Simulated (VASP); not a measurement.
# C (R-3m) in VASP: single point with PBE

Aim: the single point of C with PBE.

All numbers are computed with VASP 6.6.1; they aren't measurements. Logs are shortened: lines on timing, memory, paths and dates and some standing lists are left out, and cuts for length are marked.

### 1 The cell of the first run

Symmetry: R-3m, No. 166, trigonal system. The conventional cell has a = 2.484 Å, b = 2.484 Å, c = 6.363 Å, α = 90.00°, β = 90.00°, γ = 120.00°. C (site symmetry 3m) has 4 C at 1.53 to 1.59 Å within 2.0 Å.

### 2 Single point, PBE (equal xy, yz and zx shear strains of +3 %)

The input, INCAR:

```
ALGO = Normal ; EDIFF = 1E-6
ENCUT = 520 ; GGA = PE
ISIF = 2 ; ISMEAR = -1
LASPH = T ; LCHARG = F
LREAL = F ; LWAVE = F
NBANDS = 11 ; NELM = 60
PREC = Accurate ; SIGMA = 0.08
```

The input, KPOINTS:

```
k-points
0
Gamma
  20 20 20
```

The input, POSCAR:

```
C
1.0
    0.0535020000      1.8101510000      1.8101510000
    1.8101510000      0.0535020000      1.8101510000
    1.8101510000      1.8101510000      0.0535020000
C
2
Direct
    0.5000000000      0.5000000000      0.5000000000
    0.7500000000      0.7500000000      0.7500000000
```

Potentials or basis: VASP PAW PBE potentials, release 64 (C).

The run is started by

```
cat potpaw_PBE.64/C/POTCAR > POTCAR
mpirun -np 1 vasp_std > vasp.out
```

OUTCAR:

```text
EDIFF = 1E-6
   ENCUT = 520
   GGA = PE
   ISIF = 2
   ISMEAR = -1
   LASPH = T
   LREAL = F
   NELM = 60
   PREC = Accurate

 ion  position               nearest neighbor table
   1  0.500  0.500  0.500-   2 1.53   2 1.53   2 1.53   2 1.59
   2  0.750  0.750  0.750-   1 1.53   1 1.53   1 1.53   1 1.59

  LATTYP: Found a trigonal (rhomboedric) cell.
 ALAT       =     2.5604991212
 COS(alpha) =     0.5293254421

  Lattice vectors:

 A1 = (   0.0535020000,   1.8101510000,   1.8101510000)
 A2 = (   1.8101510000,   0.0535020000,   1.8101510000)
 A3 = (   1.8101510000,   1.8101510000,   0.0535020000)

Analysis of symmetry for initial positions (statically):
=====================================================================
 Subroutine PRICEL returns:
 Original cell was already a primitive cell.

 Routine SETGRP: Setting up the symmetry group for a
 trigonal (rhombohedral) supercell.

 Subroutine GETGRP returns: Found 12 space group operations
 (whereof  6 operations were pure point group operations)
 out of a pool of 12 trial point group operations.

The static configuration has the point symmetry C_3v.
 The point group associated with its full space group is D_3d.

Analysis of symmetry for dynamics (positions and initial velocities):
=====================================================================
 Subroutine PRICEL returns:
 Original cell was already a primitive cell.

 Routine SETGRP: Setting up the symmetry group for a
 trigonal (rhombohedral) supercell.

 Subroutine GETGRP returns: Found 12 space group operations
 (whereof  6 operations were pure point group operations)
 out of a pool of 12 trial point group operations.

The dynamic configuration has the point symmetry C_3v.
 The point group associated with its full space group is D_3d.

 Subroutine INISYM returns: Found 12 space group operations
 (whereof  6 operations are pure point group operations),
 and found     1 'primitive' translations

----------------------------------------------------------------------------------------

                                     Primitive cell

  volume of cell :      11.3367

  direct lattice vectors                    reciprocal lattice vectors
     0.053502000  1.810151000  1.810151000    -0.288777982  0.280487705  0.280487705
     1.810151000  0.053502000  1.810151000     0.280487705 -0.288777982  0.280487705
     1.810151000  1.810151000  0.053502000     0.280487705  0.280487705 -0.288777982

  length of vectors
     2.560499121  2.560499121  2.560499121     0.490652044  0.490652044  0.490652044

  position of ions in fractional coordinates (direct lattice)
     0.500000000  0.500000000  0.500000000
     0.750000000  0.750000000  0.750000000

  ion indices of the primitive-cell ions
   primitive index   ion index
                 1           1
                 2           2

----------------------------------------------------------------------------------------

 KPOINTS: k-points

Automatic generation of k-mesh.
 Grid dimensions read from file:
 generate k-points for:   20   20   20

 Generating k-lattice:

  Cartesian coordinates                     Fractional coordinates (reciprocal lattice)
    -0.014438899  0.014024385  0.014024385     0.050000000  0.000000000  0.000000000
     0.014024385 -0.014438899  0.014024385     0.000000000  0.050000000  0.000000000
     0.014024385  0.014024385 -0.014438899     0.000000000  0.000000000  0.050000000

  Length of vectors
     0.024532602  0.024532602  0.024532602

  Shift w.r.t. Gamma in fractional coordinates (k-lattice)
     0.000000000  0.000000000  0.000000000

 Subroutine IBZKPT returns following result:
 ===========================================

 Found    781 irreducible k-points:

 Following reciprocal coordinates:
            Coordinates               Weight
  0.000000  0.000000  0.000000      1.000000
  0.050000  0.000000  0.000000      6.000000
  0.100000  0.000000  0.000000      6.000000
  0.150000  0.000000  0.000000      6.000000
  0.200000  0.000000  0.000000      6.000000
  0.250000 -0.000000 -0.000000      6.000000
[... 16 lines left out ...]
 -0.400000  0.050000  0.000000     12.000000
 -0.350000  0.050000 -0.000000     12.000000
 [... further k-points ...]
   k-points           NKPTS =    781   k-points in BZ     NKDIM =    781   number of bands    NBANDS=     11
   number of dos      NEDOS =    301   number of ions     NIONS =      2
   total plane-waves  NPLWV =   8000
   dimension x,y,z NGX =    20 NGY =   20 NGZ =   20
   dimension x,y,z NGXF=    40 NGYF=   40 NGZF=   40
   ions per type =               2
   NGX,Y,Z   is equivalent  to a cutoff of  12.99, 12.99, 12.99 a.u.
   NGXF,Y,Z  is equivalent  to a cutoff of  25.97, 25.97, 25.97 a.u.
 SYSTEM =  unknown system
   PREC   = accura    normal or accurate (medium, high low for compatibility)
   ISTART =      0    job   : 0-new  1-cont  2-samecut
   ICHARG =      2    charge: 1-file 2-atom 10-const
   ISPIN  =      1    spin polarized calculation?
   LNONCOLLINEAR =      F non collinear calculations
   LSORBIT =      F    spin-orbit coupling
   LASPH  =      T    aspherical Exc in radial PAW
   ENCUT  =  520.0 eV  38.22 Ry    6.18 a.u.   4.76  4.76  4.76*2*pi/ulx,y,z
   NELM   =     60;   NELMIN=  2; NELMDL= -5     # of ELM steps
   EDIFF  = 0.1E-05   stopping-criterion for ELM
   LREAL  =      F    real-space projection
   EDIFFG = 0.1E-04   stopping-criterion for IOM
   NSW    =      0    number of steps for IOM
   IBRION =     -1    ionic relax: 0-MD 1-quasi-New 2-CG
   NFREE  =      0    steps in history (QN), initial steepest desc. (CG)
   ISIF   =      2    stress and relaxation
   ISYM   =      2    0-nonsym 1-usesym 2-fastsym
   POTIM  = 0.5000    time-step for ionic-motion
   TEBEG  =    0.0;   TEEND  =   0.0 temperature during run
   PSTRESS=    0.0 pullay stress
   NELECT =       8.0000    total number of electrons
   NUPDOWN=      -1.0000    fix difference up-down
   EMIN   =  10.00;   EMAX   =-10.00  energy-range for DOS
   EFERMI =   0.00;   METHOD = LEGACY
   ISMEAR =    -1;   SIGMA  =   0.08  broadening in eV -4-tet -1-fermi 0-gaus
   EFERMI_NEDOS =   21; number of points for ismear=-14 and -15
   IALGO  =     38    algorithm
   IMIX   =      4    mixing-type and parameters
     AMIX     =   0.40;   BMIX     =  1.00
     AMIX_MAG =   1.60;   BMIX_MAG =  1.00
  volume/ion in A,a.u.               =       5.67        38.25
  Fermi-wavevector in a.u.,A,eV,Ry     =   1.457503  2.754282 28.903066  2.124315
  Thomas-Fermi vector in A             =   2.574297
   LORBIT       =      0    0 simple, 1 ext, 2 COOP (PROOUT), +10 PAW based schemes
   GGA     = PE    functional components
   LHFCALC =     F    Hartree Fock is set to
   AEXX    =    0.0000 exact exchange contribution
   IVDW    =     0    specifies the selected vdW correction
   LEPSILON=     F    determine dielectric tensor
   LRPA    =     F    only Hartree local field effects (RPA)
 non-spin polarized calculation
  energy-cutoff  :      520.00
  volume of cell :       11.34
 maximum number of plane-waves:       317
   NGX =  9   NGY =  9   NGZ =  9

 number of electron       7.9999999 magnetization

 Free energy of the ion-electron system (eV)
  ---------------------------------------------------
  ext. energy  EPLUGINS =         0.00000000
  ---------------------------------------------------
  free energy    TOTEN  =       -18.13241253 eV

  energy without entropy =      -18.13241253  energy(sigma->0) =      -18.13241253

 E-fermi :  11.2411     XC(G=0): -13.2536

 val. band max:        9.7611057475   @ k =   0.0000   0.0000   0.0000
 cond. band min:      13.7863771286   @ k =   0.4000   0.4000   0.0000
 fundamental gap:      4.0252713811
 Fermi energy:        11.2410827219

 k-point     1 :       0.0000    0.0000    0.0000
  band No.  band energies     occupation
      1     -11.7561      2.00000
      2       9.6717      2.00000
      3       9.7611      2.00000
      4       9.7611      2.00000
      5      14.3177      0.00000
      6      15.7842      0.00000
      7      15.7842      0.00000
      8      23.2538      0.00000
      9      29.0888      0.00000
     10      36.3193      0.00000
     11      36.3194      0.00000

 k-point     2 :       0.0500    0.0000    0.0000
  band No.  band energies     occupation
      1     -11.6853      2.00000
      2       9.3011      2.00000
      3       9.5430      2.00000
      4       9.6306      2.00000
      5      14.5125      0.00000
      6      15.9500      0.00000
      7      16.0140      0.00000
      8      23.3181      0.00000
      9      29.2092      0.00000
     10      34.8182      0.00000
     11      35.2196      0.00000

 k-point     3 :       0.1000    0.0000    0.0000
  band No.  band energies     occupation
      1     -11.4732      2.00000
      2       8.1636      2.00000
      3       9.1954      2.00000
      4       9.2887      2.00000
      5      14.9959      0.00000
      6      16.3855      0.00000
      7      16.5309      0.00000
      8      23.5048      0.00000
      9      29.5193      0.00000
     10      33.4119      0.00000
     11      33.9715      0.00000
[... 267 lines left out ...]
 k-point    23 :      -0.4000    0.0500    0.0000
  band No.  band energies     occupation
      1      -6.9638      2.00000
      2      -2.0428      2.00000
      3       6.4969      2.00000
      4       7.0321      2.00000
      5      17.2833      0.00000
      6      18.5864      0.00000
      7      18.8319      0.00000
      8      25.2539      0.00000
      9      30.7239      0.00000
     10      33.5825      0.00000
     11      34.5273      0.00000

 k-point    24 :      -0.3500    0.0500   -0.0000
  band No.  band energies     occupation
      1      -7.9699      2.00000
      2      -0.5577      2.00000
      3       6.6230      2.00000
      4       7.3128      2.00000
      5      17.1696      0.00000
      6      18.5552      0.00000
      7      18.7476      0.00000
      8      24.9894      0.00000
      9      30.4221      0.00000
     10      32.5001      0.00000
     11      34.4892      0.00000

 [... further k-points ...]

------------------------ aborting loop because EDIFF is reached ----------------------------------------

  FORCE on cell =-STRESS in cart. coord.  units (eV):
  Direction    XX          YY          ZZ          XY          YZ          ZX
  --------------------------------------------------------------------------------------
  -------------------------------------------------------------------------------------
  Total        0.2713118      0.2713118      0.2713118     -1.1701537     -1.1701537     -1.1701537
  in kB       38.3436310     38.3436310     38.3436310   -165.3741155   -165.3741155   -165.3741155
  external PRESSURE =      38.3436310 kB  Pullay stress =       0.0000000 kB

 VOLUME and BASIS-vectors are now :
 -----------------------------------------------------------------------------
  energy-cutoff  :      520.00
  volume of cell :       11.34
      direct lattice vectors                 reciprocal lattice vectors
     0.053502000  1.810151000  1.810151000    -0.288777982  0.280487705  0.280487705
     1.810151000  0.053502000  1.810151000     0.280487705 -0.288777982  0.280487705
     1.810151000  1.810151000  0.053502000     0.280487705  0.280487705 -0.288777982

 POSITION                                       TOTAL-FORCE (eV/Angst)
 -----------------------------------------------------------------------------------
      1.83690      1.83690      1.83690         0.030635      0.030635      0.030635
      2.75535      2.75535      2.75535        -0.030635     -0.030635     -0.030635
 -----------------------------------------------------------------------------------
    total drift:                                0.000000     -0.000000      0.000000

  FREE ENERGIE OF THE ION-ELECTRON SYSTEM (eV)
  ---------------------------------------------------
  free  energy   TOTEN  =       -18.1324125258 eV

  energy  without entropy=      -18.1324125258  energy(sigma->0) =      -18.13241253
```

It took 52 s on 1 thread of Intel Xeon Platinum 8488C (Sapphire Rapids), shared host; peak memory 0.18 GiB.

What came out:

* Free energy: -18.1324 eV
* Pressure: 3.8 GPa
* Largest force: 0.053 eV/Å
* Band gap on the k mesh: 4.03 eV (least direct gap 4.56 eV)

Forces on the atoms (eV/Å):
```
C    0.031  0.031  0.031
C   -0.031 -0.031 -0.031
```

Stress tensor (GPa, compression positive):
```
  3.83 -16.54 -16.54
-16.54   3.83 -16.54
-16.54 -16.54   3.83
```

Caveat: the cell differs from its parent crystal (equal xy, yz and zx shear strains of +3 %); the cell stands under pressure.
